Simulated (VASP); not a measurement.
Hf8HO16 (a cell with a defect), 25 atoms in the cell. The cell holds a defect, 25 atoms: a = 7.471 Å, b = 6.784 Å, c = 7.336 Å, α = 63.75°, β = 65.72°, γ = 61.72°. 

| Quantity | Value |
| --- | --- |
| Program | VASP 6.6.1 |
| Task | single point |
| Functional | PBE |
| Potentials or basis | VASP PAW PBE potentials, release 64 (Hf_pv, O, H) |
| Cutoff | 520 eV |
| k mesh | 1 × 1 × 1 |
| Occupations | fermi-dirac, width 0.01 eV |
| Spin | no spin polarisation |
| Dipole correction | no |
| Charge | -1 |
| Further INCAR settings | ALGO = Normal; EDIFF = 1e-06; NBANDS = 106; NELECT = 178.0 |

Potentials or basis: VASP PAW PBE potentials, release 64 (Hf_pv, O, H).

Command:

```console
$ cat potpaw_PBE.64/Hf_pv/POTCAR potpaw_PBE.64/O/POTCAR potpaw_PBE.64/H/POTCAR > POTCAR
$ mpirun -np 1 vasp_gam > vasp.out
```

Hardware: 1 thread of AMD EPYC (Zen 3), with other jobs on the host.

Q: How long does it take, and how much memory?

A: Run time: 91 s on 1 thread of AMD EPYC (Zen 3) (shared host), peak memory 0.34 GiB. Counts: scf iterations 16, k points 1.
